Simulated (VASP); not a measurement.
# Bi2Te3 (Cm) in VASP: single point with PBE

Aim: the single point of Bi2Te3 with PBE.

Everything below comes from runs of VASP 6.6.1. Logs are shortened: lines on timing, memory, paths and dates and some standing lists are left out, and cuts for length are marked.

### 1 The cell of the first run

The structure is monoclinic, space group Cm (No. 8). The conventional cell has a = 7.597 Å, b = 4.386 Å, c = 10.476 Å, α = 90.00°, β = 103.99°, γ = 90.00°. Within 4.0 Å of Bi (site symmetry m) lie 6 Te at 3.07 to 3.25 Å. Within 3.8 Å of Bi (site symmetry m) lie 6 Te at 2.91 to 3.41 Å. Within 4.2 Å of Te (site symmetry m) lie 6 Bi at 3.17 to 3.41 Å. Within 3.8 Å of Te (site symmetry m) lie 3 Bi at 2.91 to 3.16 Å and 3 Te at 3.64 Å. Within 4.0 Å of Te (site symmetry m) lie 3 Bi at 3.07 Å and 3 Te at 3.64 Å.

### 2 Single point, PBE

Contents of INCAR:

```
SYSTEM = Bi2Te3
ALGO = Normal
EDIFF = 1E-6
ENCUT = 520
GGA = PE
ISIF = 2
ISMEAR = 0
LASPH = .TRUE.
LCHARG = .TRUE.
LELF = .TRUE.
LREAL = .FALSE.
LVHAR = .TRUE.
LWAVE = .FALSE.
NBANDS = 32
NELM = 100
PREC = Accurate
SIGMA = 0.01
```

Contents of KPOINTS:

```
k-points
0
G
  6 6 6
  0 0 0
```

Contents of POSCAR:

```
Bi2Te3
1.0
    2.1930000000      1.2661290000     10.1656670000
   -2.1930000000      1.2661290000     10.1656670000
    0.0000000000     -2.5322580000     10.1656670000
Bi Te
2 3
Direct
    0.4000000000      0.4000000000      0.4000000000
    0.5736730354      0.5736730354      0.6526539292
    0.0000000000      0.0000000000      0.0000000000
    0.2095000000      0.2095000000      0.2095000000
    0.7905000000      0.7905000000      0.7905000000
```

Potentials or basis: VASP PAW PBE potentials, release 64 (Bi_d, Te).

The run is started by

```
$ cat potpaw_PBE.64/Bi_d/POTCAR potpaw_PBE.64/Te/POTCAR > POTCAR
$ mpirun -np 1 vasp_std > vasp.out
```

OUTCAR:

```text
SYSTEM = Bi2Te3
   EDIFF = 1E-6
   ENCUT = 520
   GGA = PE
   ISIF = 2
   ISMEAR = 0
   LASPH = .TRUE.
   LREAL = .FALSE.
   NELM = 100
   PREC = Accurate

 ion  position               nearest neighbor table
   1  0.400  0.400  0.400-   5 3.07   5 3.07   5 3.07   3 3.25   3 3.25   3 3.25
   2  0.574  0.574  0.653-   4 2.91   4 3.16   4 3.16   3 3.17   3 3.17   3 3.41
   3  0.000  0.000  0.000-   2 3.17   2 3.17   1 3.25   1 3.25   1 3.25   2 3.41
   4  0.209  0.209  0.209-   2 2.91   2 3.16   2 3.16   5 3.64   5 3.64   5 3.64
   5  0.791  0.791  0.791-   1 3.07   1 3.07   1 3.07   4 3.64   4 3.64   4 3.64

  LATTYP: Found a trigonal (rhomboedric) cell.
 ALAT       =    10.4763121946
 COS(alpha) =     0.9123624163

  Lattice vectors:

 A1 = (   2.1930000000,   1.2661290000,  10.1656670000)
 A2 = (  -2.1930000000,   1.2661290000,  10.1656670000)
 A3 = (   0.0000000000,  -2.5322580000,  10.1656670000)

Analysis of symmetry for initial positions (statically):
=====================================================================
 Subroutine PRICEL returns:
 Original cell was already a primitive cell.

 Routine SETGRP: Setting up the symmetry group for a
 trigonal (rhombohedral) supercell.

 Subroutine GETGRP returns: Found  2 space group operations
 (whereof  2 operations were pure point group operations)
 out of a pool of 12 trial point group operations.

The static configuration has the point symmetry C_1h.

Analysis of symmetry for dynamics (positions and initial velocities):
=====================================================================
 Subroutine PRICEL returns:
 Original cell was already a primitive cell.

 Routine SETGRP: Setting up the symmetry group for a
 trigonal (rhombohedral) supercell.

 Subroutine GETGRP returns: Found  2 space group operations
 (whereof  2 operations were pure point group operations)
 out of a pool of 12 trial point group operations.

The dynamic configuration has the point symmetry C_1h.

 Subroutine INISYM returns: Found  2 space group operations
 (whereof  2 operations are pure point group operations),
 and found     1 'primitive' translations

----------------------------------------------------------------------------------------

                                     Primitive cell

  volume of cell :     169.3572

  direct lattice vectors                    reciprocal lattice vectors
     2.193000000  1.266129000 10.165667000     0.227998176  0.131634823  0.032790109
    -2.193000000  1.266129000 10.165667000    -0.227998176  0.131634823  0.032790109
     0.000000000 -2.532258000 10.165667000     0.000000000 -0.263269646  0.032790109

  length of vectors
    10.476312195 10.476312195 10.476312144     0.265303762  0.265303762  0.265303784

  position of ions in fractional coordinates (direct lattice)
     0.400000000  0.400000000  0.400000000
     0.573673035  0.573673035  0.652653929
     0.000000000  0.000000000  0.000000000
     0.209500000  0.209500000  0.209500000
     0.790500000  0.790500000  0.790500000

  ion indices of the primitive-cell ions
   primitive index   ion index
                 1           1
                 2           2
                 3           3
                 4           4
                 5           5

----------------------------------------------------------------------------------------

 KPOINTS: k-points

Automatic generation of k-mesh.
 Grid dimensions read from file:
 generate k-points for:    6    6    6

 Generating k-lattice:

  Cartesian coordinates                     Fractional coordinates (reciprocal lattice)
     0.037999696  0.021939137  0.005465018     0.166666667  0.000000000  0.000000000
    -0.037999696  0.021939137  0.005465018     0.000000000  0.166666667  0.000000000
     0.000000000 -0.043878274  0.005465018     0.000000000  0.000000000  0.166666667

  Length of vectors
     0.044217294  0.044217294  0.044217297

  Shift w.r.t. Gamma in fractional coordinates (k-lattice)
     0.000000000  0.000000000  0.000000000

 Subroutine IBZKPT returns following result:
 ===========================================

 Found     68 irreducible k-points:

 Following reciprocal coordinates:
            Coordinates               Weight
  0.000000  0.000000  0.000000      1.000000
  0.166667 -0.000000  0.000000      4.000000
  0.000000  0.000000  0.166667      2.000000
  0.333333  0.000000  0.000000      4.000000
  0.000000  0.000000  0.333333      2.000000
  0.500000  0.000000  0.000000      2.000000
[... 16 lines left out ...]
  0.500000  0.333333  0.000000      4.000000
  0.500000 -0.000000 -0.333333      4.000000
 [... further k-points ...]
   k-points           NKPTS =     68   k-points in BZ     NKDIM =     68   number of bands    NBANDS=     32
   number of dos      NEDOS =    301   number of ions     NIONS =      5
   total plane-waves  NPLWV = 512000
   dimension x,y,z NGX =    80 NGY =   80 NGZ =   80
   dimension x,y,z NGXF=   160 NGYF=  160 NGZF=  160
   ions per type =               2   3
   NGX,Y,Z   is equivalent  to a cutoff of  12.69, 12.69, 12.69 a.u.
   NGXF,Y,Z  is equivalent  to a cutoff of  25.39, 25.39, 25.39 a.u.
 SYSTEM =  Bi2Te3
   PREC   = accura    normal or accurate (medium, high low for compatibility)
   ISTART =      0    job   : 0-new  1-cont  2-samecut
   ICHARG =      2    charge: 1-file 2-atom 10-const
   ISPIN  =      1    spin polarized calculation?
   LNONCOLLINEAR =      F non collinear calculations
   LSORBIT =      F    spin-orbit coupling
   LASPH  =      T    aspherical Exc in radial PAW
   ENCUT  =  520.0 eV  38.22 Ry    6.18 a.u.  19.48 19.48 19.48*2*pi/ulx,y,z
   NELM   =    100;   NELMIN=  2; NELMDL= -5     # of ELM steps
   EDIFF  = 0.1E-05   stopping-criterion for ELM
   LREAL  =      F    real-space projection
   EDIFFG = 0.1E-04   stopping-criterion for IOM
   NSW    =      0    number of steps for IOM
   IBRION =     -1    ionic relax: 0-MD 1-quasi-New 2-CG
   NFREE  =      0    steps in history (QN), initial steepest desc. (CG)
   ISIF   =      2    stress and relaxation
   ISYM   =      2    0-nonsym 1-usesym 2-fastsym
   POTIM  = 0.5000    time-step for ionic-motion
   TEBEG  =    0.0;   TEEND  =   0.0 temperature during run
   PSTRESS=    0.0 pullay stress
   NELECT =      48.0000    total number of electrons
   NUPDOWN=      -1.0000    fix difference up-down
   EMIN   =  10.00;   EMAX   =-10.00  energy-range for DOS
   EFERMI =   0.00;   METHOD = LEGACY
   ISMEAR =     0;   SIGMA  =   0.01  broadening in eV -4-tet -1-fermi 0-gaus
   EFERMI_NEDOS =   21; number of points for ismear=-14 and -15
   IALGO  =     38    algorithm
   IMIX   =      4    mixing-type and parameters
     AMIX     =   0.40;   BMIX     =  1.00
     AMIX_MAG =   1.60;   BMIX_MAG =  1.00
  volume/ion in A,a.u.               =      33.87       228.58
  Fermi-wavevector in a.u.,A,eV,Ry     =   1.075360  2.032136 15.733774  1.156400
  Thomas-Fermi vector in A             =   2.211215
   LORBIT       =      0    0 simple, 1 ext, 2 COOP (PROOUT), +10 PAW based schemes
   GGA     = PE    functional components
   LHFCALC =     F    Hartree Fock is set to
   AEXX    =    0.0000 exact exchange contribution
   IVDW    =     0    specifies the selected vdW correction
   LEPSILON=     F    determine dielectric tensor
   LRPA    =     F    only Hartree local field effects (RPA)
 non-spin polarized calculation
 Gauss-broadening in eV      SIGMA  =   0.01
  energy-cutoff  :      520.00
  volume of cell :      169.36
 maximum number of plane-waves:      4580
 NGX is ok and might be reduce to    80

 number of electron      48.0000004 magnetization

 Free energy of the ion-electron system (eV)
  ---------------------------------------------------
  ext. energy  EPLUGINS =         0.00000000
  ---------------------------------------------------
  free energy    TOTEN  =       -18.27592825 eV

  energy without entropy =      -18.27592825  energy(sigma->0) =      -18.27592825

 E-fermi :   6.3564     XC(G=0):  -9.3264

 val. band max:        6.2166439840   @ k =   0.0000   0.0000   0.0000
 cond. band min:       6.4998513768   @ k =   0.0000   0.0000   0.0000
 fundamental gap:      0.2832073928
 Fermi energy:         6.3563748458

 k-point     1 :       0.0000    0.0000    0.0000
  band No.  band energies     occupation
      1     -17.0007      2.00000
      2     -17.0007      2.00000
      3     -16.9959      2.00000
      4     -16.9958      2.00000
      5     -16.9915      2.00000
      6     -16.9884      2.00000
[... 24 lines left out ...]
     31      11.0262      0.00000
     32      11.5508      0.00000

 k-point     2 :       0.1667   -0.0000    0.0000
  band No.  band energies     occupation
      1     -17.0027      2.00000
      2     -16.9982      2.00000
      3     -16.9976      2.00000
      4     -16.9928      2.00000
      5     -16.9903      2.00000
      6     -16.9884      2.00000
[... 24 lines left out ...]
     31      10.4035      0.00000
     32      11.2571      0.00000

 k-point     3 :       0.0000    0.0000    0.1667
  band No.  band energies     occupation
      1     -17.0025      2.00000
      2     -16.9979      2.00000
      3     -16.9975      2.00000
      4     -16.9941      2.00000
      5     -16.9902      2.00000
      6     -16.9896      2.00000
[... 24 lines left out ...]
     31      10.3323      0.00000
     32      11.1506      0.00000

 k-point     4 :       0.3333    0.0000    0.0000
  band No.  band energies     occupation
      1     -17.0076      2.00000
      2     -17.0024      2.00000
      3     -16.9950      2.00000
      4     -16.9923      2.00000
      5     -16.9882      2.00000
      6     -16.9859      2.00000
[... 654 lines left out ...]
     31       9.8084      0.00000
     32      11.7712      0.00000

 k-point    23 :       0.5000    0.3333    0.0000
  band No.  band energies     occupation
      1     -17.0070      2.00000
      2     -17.0004      2.00000
      3     -16.9962      2.00000
      4     -16.9932      2.00000
      5     -16.9919      2.00000
      6     -16.9895      2.00000
[... 24 lines left out ...]
     31      10.5911      0.00000
     32      11.9907      0.00000

 k-point    24 :       0.5000   -0.0000   -0.3333
  band No.  band energies     occupation
      1     -17.0068      2.00000
      2     -17.0028      2.00000
      3     -16.9967      2.00000
      4     -16.9916      2.00000
      5     -16.9890      2.00000
      6     -16.9859      2.00000
[... 24 lines left out ...]
     31      10.5613      0.00000
     32      11.9695      0.00000

 [... further k-points ...]

------------------------ aborting loop because EDIFF is reached ----------------------------------------

  FORCE on cell =-STRESS in cart. coord.  units (eV):
  Direction    XX          YY          ZZ          XY          YZ          ZX
  --------------------------------------------------------------------------------------
  -------------------------------------------------------------------------------------
  Total        1.8974181      2.6861096      2.2141783      0.0000000      0.7727157      0.0000000
  in kB       17.9502251     25.4115172     20.9468854      0.0000000      7.3101556      0.0000000
  external PRESSURE =      21.4362092 kB  Pullay stress =       0.0000000 kB

 VOLUME and BASIS-vectors are now :
 -----------------------------------------------------------------------------
  energy-cutoff  :      520.00
  volume of cell :      169.36
      direct lattice vectors                 reciprocal lattice vectors
     2.193000000  1.266129000 10.165667000     0.227998176  0.131634823  0.032790109
    -2.193000000  1.266129000 10.165667000    -0.227998176  0.131634823  0.032790109
     0.000000000 -2.532258000 10.165667000     0.000000000 -0.263269646  0.032790109

 POSITION                                       TOTAL-FORCE (eV/Angst)
 -----------------------------------------------------------------------------------
      0.00000      0.00000     12.19880         0.000000     -0.149136      0.022878
      0.00000     -0.20000     18.29820         0.000000      0.626380      0.074805
      0.00000      0.00000      0.00000         0.000000     -0.039050      0.030419
      0.00000      0.00000      6.38912         0.000000     -0.542907     -0.106940
      0.00000      0.00000     24.10788         0.000000      0.104713     -0.021162
 -----------------------------------------------------------------------------------
    total drift:                                0.000000     -0.000011      0.000301

  FREE ENERGIE OF THE ION-ELECTRON SYSTEM (eV)
  ---------------------------------------------------
  free  energy   TOTEN  =       -18.2759282457 eV

  energy  without entropy=      -18.2759282457  energy(sigma->0) =      -18.27592825
```

Run time: 14 min. Hardware: 1 thread of Intel Xeon 6975P-C (Granite Rapids), shared host; peak memory 1.1 GiB.

What came out:

```
Free energy            : -18.2759 eV
Pressure               : 2.1 GPa
Largest force          : 0.631 eV/Å
Band gap on the k mesh : 0.28 eV
```

Forces on the atoms (eV/Å):
```
Bi   0.000 -0.149  0.023
Bi   0.000  0.626  0.075
Te   0.000 -0.039  0.030
Te   0.000 -0.543 -0.107
Te   0.000  0.105 -0.021
```

Levels at points of the mesh, in eV from the valence-band top:
```tsv
k point	band 21	band 22	band 23	band 24	band 25	band 26	band 27	band 28
(0.00, 0.00, 0.00)	-1.56	-0.90	-0.79	0.00	0.28	0.52	0.85	1.96
(0.50, 0.00, 0.00)	-2.89	-2.42	-0.94	-0.50	0.54	1.12	2.66	2.74
(0.00, 0.00, 0.50)	-2.86	-2.36	-0.91	-0.55	0.62	1.02	2.80	2.96
(0.50, 0.50, 0.00)	-2.00	-1.89	-1.57	-0.97	0.97	1.65	2.00	2.62
(0.50, 0.00, 0.50)	-2.03	-1.78	-1.49	-0.95	0.81	1.34	2.15	2.67
(0.50, 0.50, 0.50)	-1.38	-1.06	-1.06	-0.42	0.79	0.94	1.32	1.67
```

Caveat: spin-orbit coupling is left out, which moves the levels of the heavy elements. A k mesh can miss the band edges.
